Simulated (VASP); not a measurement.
# Al7Tl (P1) in VASP: single point with PBE

Aim: the single point of Al7Tl with PBE.

Everything below comes from runs of VASP 6.6.1. Logs are shortened: lines on timing, memory, paths and dates and some standing lists are left out, and cuts for length are marked.

## 1. The cell of the first run

The typed cell holds 8 atoms: a = 5.164 Å, b = 5.466 Å, c = 5.544 Å, α = 83.50°, β = 77.30°, γ = 83.70°.

## 2. Single point, PBE

Contents of INCAR:

```
SYSTEM = Al7Tl
  ALGO = Normal
  EDIFF = 1E-6
  ENCUT = 500
  GGA = PE
  GGA_COMPAT = .FALSE.
  ISIF = 2
  ISMEAR = 0
  LASPH = .TRUE.
  LCHARG = .TRUE.
  LELF = .TRUE.
  LREAL = .FALSE.
  LVHAR = .TRUE.
  LWAVE = .FALSE.
  NBANDS = 27
  NELM = 120
  PREC = Accurate
  SIGMA = 0.1
```

Contents of KPOINTS:

```
k-points
0
G
  4 4 4
  0 0 0
```

Contents of POSCAR:

```
Al7Tl
1.0
    5.1635484671      0.0000000000      0.0000000000
    0.6000439275      5.4329934684      0.0000000000
    1.2188445524      0.4965662762      5.3852660489
Al Tl
7 1
Direct
    0.9843456554      0.3635413963      0.0705072165
    0.4611776183      0.1255846666      0.2054681598
    0.9587344314      0.8984614372      0.3523537095
    0.5162088172      0.1455742743      0.6862511859
    0.0176476760      0.3921455666      0.5471378631
    0.5237752383      0.5836311972      0.9021567140
    0.5128627210      0.6153155901      0.3962885647
    0.0252478423      0.8757458719      0.8398365865
```

Potentials or basis: VASP PAW PBE potentials, release 64 (Al, Tl_d).

The run is started by

```console
cat potpaw_PBE.64/Al/POTCAR potpaw_PBE.64/Tl_d/POTCAR > POTCAR
mpirun -np 1 vasp_std > vasp.out
```

OUTCAR:

```text
SYSTEM = Al7Tl
   EDIFF = 1E-6
   ENCUT = 500
   GGA = PE
   ISIF = 2
   ISMEAR = 0
   LASPH = .TRUE.
   LREAL = .FALSE.
   NELM = 120
   PREC = Accurate

 ion  position               nearest neighbor table
   1  0.984  0.364  0.071-   5 2.71   3 2.83   6 2.84   5 2.86   2 2.86   8 2.95   7 3.00   2 3.04
                             8 3.05   6 3.07   4 3.28
   2  0.461  0.126  0.205-   4 2.76   4 2.82   6 2.86   1 2.86   7 2.87   3 2.91   3 2.97   5 2.99
                             1 3.04   7 3.05   8 3.41
   3  0.959  0.898  0.352-   8 2.79   8 2.80   1 2.83   5 2.86   7 2.86   2 2.91   4 2.92   2 2.97
                             5 3.09   7 3.14
   4  0.516  0.146  0.686-   2 2.76   6 2.80   2 2.82   7 2.87   3 2.92   5 2.96   5 2.99   8 2.99
                             8 3.11   6 3.17   1 3.28
   5  0.018  0.392  0.547-   1 2.71   1 2.86   3 2.86   7 2.87   4 2.96   4 2.99   2 2.99   7 3.00
                             6 3.02   3 3.09   8 3.09   8 3.26
   6  0.524  0.584  0.902-   7 2.75   7 2.80   4 2.80   1 2.84   2 2.86   8 2.94   5 3.02   1 3.07
                             8 3.12   4 3.17
   7  0.513  0.615  0.396-   6 2.75   6 2.80   3 2.86   5 2.87   4 2.87   2 2.87   1 3.00   5 3.00
                             2 3.05   3 3.14   8 3.42
   8  0.025  0.876  0.840-   3 2.79   3 2.80   6 2.94   1 2.95   4 2.99   1 3.05   5 3.09   4 3.11
                             6 3.12   5 3.26   2 3.41   7 3.42

  LATTYP: Found a triclinic cell.
 ALAT       =     5.5437577984
 B/A-ratio  =     1.2074669825
 C/A-ratio  =     0.9859790037
 COS(alpha) =     0.0090421993
 COS(beta)  =     0.1131662320
 COS(gamma) =     0.6585850837

  Lattice vectors:

 A1 = (  -1.2188445524,  -0.4965662762,  -5.3852660489)
 A2 = (   3.9447039147,  -0.4965662762,  -5.3852660489)
 A3 = (  -0.6000439275,  -5.4329934684,   0.0000000000)

Analysis of symmetry for initial positions (statically):
=====================================================================
 Subroutine PRICEL returns:
 Original cell was already a primitive cell.

 Routine SETGRP: Setting up the symmetry group for a
 triclinic supercell.

 Subroutine GETGRP returns: Found  1 space group operations
 (whereof  1 operations were pure point group operations)
 out of a pool of  2 trial point group operations.

The static configuration has the point symmetry C_1 .

Analysis of symmetry for dynamics (positions and initial velocities):
=====================================================================
 Subroutine PRICEL returns:
 Original cell was already a primitive cell.

 Routine SETGRP: Setting up the symmetry group for a
 triclinic supercell.

 Subroutine GETGRP returns: Found  1 space group operations
 (whereof  1 operations were pure point group operations)
 out of a pool of  2 trial point group operations.

The dynamic configuration has the point symmetry C_1 .

 Subroutine INISYM returns: Found  1 space group operations
 (whereof  1 operations are pure point group operations),
 and found     1 'primitive' translations

----------------------------------------------------------------------------------------

                                     Primitive cell

  volume of cell :     151.0757

  direct lattice vectors                    reciprocal lattice vectors
     5.163548467  0.000000000  0.000000000     0.193665268 -0.021389252 -0.041859896
     0.600043928  5.432993468  0.000000000     0.000000000  0.184060593 -0.016971916
     1.218844552  0.496566276  5.385266049     0.000000000  0.000000000  0.185691847

  length of vectors
     5.163548467  5.466028791  5.543757798     0.199288703  0.184841413  0.185691847

  position of ions in fractional coordinates (direct lattice)
     0.984345655  0.363541396  0.070507216
     0.461177618  0.125584667  0.205468160
     0.958734431  0.898461437  0.352353710
     0.516208817  0.145574274  0.686251186
     0.017647676  0.392145567  0.547137863
     0.523775238  0.583631197  0.902156714
     0.512862721  0.615315590  0.396288565
     0.025247842  0.875745872  0.839836586

  ion indices of the primitive-cell ions
   primitive index   ion index
                 1           1
                 2           2
                 3           3
                 4           4
                 5           5
                 6           6
                 7           7
                 8           8

----------------------------------------------------------------------------------------

 KPOINTS: k-points

Automatic generation of k-mesh.
 Grid dimensions read from file:
 generate k-points for:    4    4    4

 Generating k-lattice:

  Cartesian coordinates                     Fractional coordinates (reciprocal lattice)
     0.048416317 -0.005347313 -0.010464974     0.250000000  0.000000000  0.000000000
     0.000000000  0.046015148 -0.004242979     0.000000000  0.250000000  0.000000000
     0.000000000  0.000000000  0.046422962     0.000000000  0.000000000  0.250000000

  Length of vectors
     0.049822176  0.046210353  0.046422962

  Shift w.r.t. Gamma in fractional coordinates (k-lattice)
     0.000000000  0.000000000  0.000000000

 Subroutine IBZKPT returns following result:
 ===========================================

 Found     36 irreducible k-points:

 Following reciprocal coordinates:
            Coordinates               Weight
  0.000000  0.000000  0.000000      1.000000
  0.250000 -0.000000  0.000000      2.000000
  0.500000 -0.000000  0.000000      1.000000
  0.000000  0.250000  0.000000      2.000000
  0.250000  0.250000  0.000000      2.000000
  0.500000  0.250000  0.000000      2.000000
[... 16 lines left out ...]
  0.000000 -0.250000  0.250000      2.000000
  0.250000 -0.250000  0.250000      2.000000
 [... further k-points ...]
   k-points           NKPTS =     36   k-points in BZ     NKDIM =     36   number of bands    NBANDS=     27
   number of dos      NEDOS =    301   number of ions     NIONS =      8
   total plane-waves  NPLWV =  64000
   dimension x,y,z NGX =    40 NGY =   40 NGZ =   40
   dimension x,y,z NGXF=    80 NGYF=   80 NGZF=   80
   ions per type =               7   1
   NGX,Y,Z   is equivalent  to a cutoff of  12.88, 12.17, 12.00 a.u.
   NGXF,Y,Z  is equivalent  to a cutoff of  25.76, 24.33, 23.99 a.u.
 SYSTEM =  Al7Tl
   PREC   = accura    normal or accurate (medium, high low for compatibility)
   ISTART =      0    job   : 0-new  1-cont  2-samecut
   ICHARG =      2    charge: 1-file 2-atom 10-const
   ISPIN  =      1    spin polarized calculation?
   LNONCOLLINEAR =      F non collinear calculations
   LSORBIT =      F    spin-orbit coupling
   LASPH  =      T    aspherical Exc in radial PAW
   ENCUT  =  500.0 eV  36.75 Ry    6.06 a.u.   9.41  9.97 10.11*2*pi/ulx,y,z
   NELM   =    120;   NELMIN=  2; NELMDL= -5     # of ELM steps
   EDIFF  = 0.1E-05   stopping-criterion for ELM
   LREAL  =      F    real-space projection
[... 7 lines left out ...]
   TEBEG  =    0.0;   TEEND  =   0.0 temperature during run
   PSTRESS=    0.0 pullay stress
   NELECT =      34.0000    total number of electrons
   NUPDOWN=      -1.0000    fix difference up-down
   EMIN   =  10.00;   EMAX   =-10.00  energy-range for DOS
   EFERMI =   0.00;   METHOD = LEGACY
   ISMEAR =     0;   SIGMA  =   0.10  broadening in eV -4-tet -1-fermi 0-gaus
   EFERMI_NEDOS =   21; number of points for ismear=-14 and -15
   IALGO  =     38    algorithm
   IMIX   =      4    mixing-type and parameters
     AMIX     =   0.40;   BMIX     =  1.00
     AMIX_MAG =   1.60;   BMIX_MAG =  1.00
  volume/ion in A,a.u.               =      18.88       127.44
  Fermi-wavevector in a.u.,A,eV,Ry     =   0.995794  1.881778 13.491620  0.991606
  Thomas-Fermi vector in A             =   2.127839
   LORBIT       =      0    0 simple, 1 ext, 2 COOP (PROOUT), +10 PAW based schemes
   GGA     = PE    functional components
   LHFCALC =     F    Hartree Fock is set to
   AEXX    =    0.0000 exact exchange contribution
   IVDW    =     0    specifies the selected vdW correction
   LEPSILON=     F    determine dielectric tensor
   LRPA    =     F    only Hartree local field effects (RPA)
 non-spin polarized calculation
 Gauss-broadening in eV      SIGMA  =   0.10
  energy-cutoff  :      500.00
  volume of cell :      151.08
 maximum number of plane-waves:      3856
 NGX is ok and might be reduce to    40

 number of electron      34.0000002 magnetization

 Free energy of the ion-electron system (eV)
  ---------------------------------------------------
  ext. energy  EPLUGINS =         0.00000000
  ---------------------------------------------------
  free energy    TOTEN  =       -27.04323719 eV

  energy without entropy =      -27.03524407  energy(sigma->0) =      -27.03924063

 E-fermi :   7.3012     XC(G=0): -10.0451

 val. band max:        7.2422742011   @ k =  -0.2500   0.2500   0.2500
 cond. band min:       7.3967595333   @ k =   0.2500  -0.0000   0.5000
 fundamental gap:      0.1544853322
 Fermi energy:         7.3011711743

 k-point     1 :       0.0000    0.0000    0.0000
  band No.  band energies     occupation
      1      -4.6480      2.00000
      2      -4.5115      2.00000
      3      -4.4908      2.00000
      4      -4.4473      2.00000
      5      -4.4197      2.00000
      6      -3.4191      2.00000
[... 19 lines left out ...]
     26      10.1952      0.00000
     27      12.0285      0.00000

 k-point     2 :       0.2500   -0.0000    0.0000
  band No.  band energies     occupation
      1      -4.6457      2.00000
      2      -4.5034      2.00000
      3      -4.4915      2.00000
      4      -4.4501      2.00000
      5      -4.4253      2.00000
      6      -3.0463      2.00000
[... 19 lines left out ...]
     26      11.5837      0.00000
     27      11.8428      0.00000

 k-point     3 :       0.5000   -0.0000    0.0000
  band No.  band energies     occupation
      1      -4.6442      2.00000
      2      -4.5041      2.00000
      3      -4.4869      2.00000
      4      -4.4509      2.00000
      5      -4.4290      2.00000
      6      -2.1628      2.00000
[... 19 lines left out ...]
     26      11.4752      0.00000
     27      11.7181      0.00000

 k-point     4 :       0.0000    0.2500    0.0000
  band No.  band energies     occupation
      1      -4.6452      2.00000
      2      -4.4998      2.00000
      3      -4.4964      2.00000
      4      -4.4481      2.00000
      5      -4.4190      2.00000
      6      -3.0990      2.00000
[... 19 lines left out ...]
     26      11.1387      0.00000
     27      11.6280      0.00000

 k-point     5 :       0.2500    0.2500    0.0000
  band No.  band energies     occupation
      1      -4.6433      2.00000
      2      -4.5022      2.00000
      3      -4.4882      2.00000
      4      -4.4511      2.00000
      5      -4.4247      2.00000
      6      -2.7869      2.00000
[... 19 lines left out ...]
     26      12.2850      0.00000
     27      12.4780      0.00000

 k-point     6 :       0.5000    0.2500    0.0000
  band No.  band energies     occupation
      1      -4.6416      2.00000
      2      -4.5098      2.00000
      3      -4.4840      2.00000
      4      -4.4442      2.00000
      5      -4.4308      2.00000
      6      -1.8899      2.00000
[... 444 lines left out ...]
      1      -4.6135      2.00000
      2      -4.5227      2.00000
      3      -4.4896      2.00000
      4      -4.4424      2.00000
      5      -4.4269      2.00000
      6      -1.1408      2.00000
[... 19 lines left out ...]
     26      11.3697      0.00000
     27      11.9444      0.00000

 k-point    22 :      -0.2500    0.5000    0.2500
  band No.  band energies     occupation
      1      -4.6169      2.00000
      2      -4.5146      2.00000
      3      -4.4916      2.00000
      4      -4.4494      2.00000
      5      -4.4222      2.00000
      6      -1.4825      2.00000
[... 19 lines left out ...]
     26      11.5885      0.00000
     27      12.1701      0.00000

 k-point    23 :       0.0000   -0.2500    0.2500
  band No.  band energies     occupation
      1      -4.6229      2.00000
      2      -4.5036      2.00000
      3      -4.4996      2.00000
      4      -4.4493      2.00000
      5      -4.4207      2.00000
      6      -2.7230      2.00000
[... 19 lines left out ...]
     26      11.6069      0.00000
     27      11.7591      0.00000

 k-point    24 :       0.2500   -0.2500    0.2500
  band No.  band energies     occupation
      1      -4.6179      2.00000
      2      -4.5093      2.00000
      3      -4.4878      2.00000
      4      -4.4490      2.00000
      5      -4.4326      2.00000
      6      -2.4375      2.00000
[... 19 lines left out ...]
     26      11.8127      0.00000
     27      12.1664      0.00000

 [... further k-points ...]

------------------------ aborting loop because EDIFF is reached ----------------------------------------

  FORCE on cell =-STRESS in cart. coord.  units (eV):
  Direction    XX          YY          ZZ          XY          YZ          ZX
  --------------------------------------------------------------------------------------
  -------------------------------------------------------------------------------------
  Total        0.1320363     -0.0137996     -0.0105572      0.0520914      0.1572337     -0.0693109
  in kB        1.4002622     -0.1463464     -0.1119600      0.5524356      1.6674833     -0.7350515
  external PRESSURE =       0.3806519 kB  Pullay stress =       0.0000000 kB

 VOLUME and BASIS-vectors are now :
 -----------------------------------------------------------------------------
  energy-cutoff  :      500.00
  volume of cell :      151.08
      direct lattice vectors                 reciprocal lattice vectors
     5.163548467  0.000000000  0.000000000     0.193665268 -0.021389252 -0.041859896
     0.600043928  5.432993468  0.000000000     0.000000000  0.184060593 -0.016971916
     1.218844552  0.496566276  5.385266049     0.000000000  0.000000000  0.185691847

 POSITION                                       TOTAL-FORCE (eV/Angst)
 -----------------------------------------------------------------------------------
      5.38679      2.01013      0.37970         0.003144     -0.001836     -0.002992
      2.70710      0.78433      1.10650        -0.005241      0.012331     -0.002100
      5.91905      5.05630      1.89752         0.010793      0.002157     -0.000368
      3.58925      1.13167      3.69565         0.000080      0.000484     -0.002458
      0.99331      2.40221      2.94648         0.005329     -0.007771     -0.001905
      4.15433      3.61885      4.85835        -0.002142      0.003681      0.003129
      3.50042      3.53979      2.13412        -0.005446     -0.017898      0.011647
      1.67948      5.17496      4.52274        -0.006516      0.008852     -0.004953
 -----------------------------------------------------------------------------------
    total drift:                               -0.000142     -0.000001     -0.000113

  FREE ENERGIE OF THE ION-ELECTRON SYSTEM (eV)
  ---------------------------------------------------
  free  energy   TOTEN  =       -27.0432371934 eV

  energy  without entropy=      -27.0352440707  energy(sigma->0) =      -27.03924063
```

Wall time 2.1 min (1 thread of Intel Xeon (Emerald Rapids), shared host); peak memory 0.31 GiB.

What came out:

| Quantity | Value |
| --- | --- |
| Free energy | -27.0432 eV |
| Pressure | 0.0 GPa |
| Largest force | 0.022 eV/Å |
| Band gap on the k mesh | zero (bands 17 and 18 overlap by 2.44 eV) |

Forces in eV/Å, atoms in the order of the input:
```
Al   0.003 -0.002 -0.003
Al  -0.005  0.012 -0.002
Al   0.011  0.002  0.000
Al   0.000  0.000 -0.002
Al   0.005 -0.008 -0.002
Al  -0.002  0.004  0.003
Al  -0.005 -0.018  0.012
Tl  -0.007  0.009 -0.005
```

Stress tensor (GPa, compression positive):
```
 0.14  0.06 -0.07
 0.06 -0.01  0.17
-0.07  0.17 -0.01
```

Caveat: spin-orbit coupling is left out, which moves the levels of the heavy elements.

The gap in the log of VASP goes by the Fermi energy; the results here count the filled bands.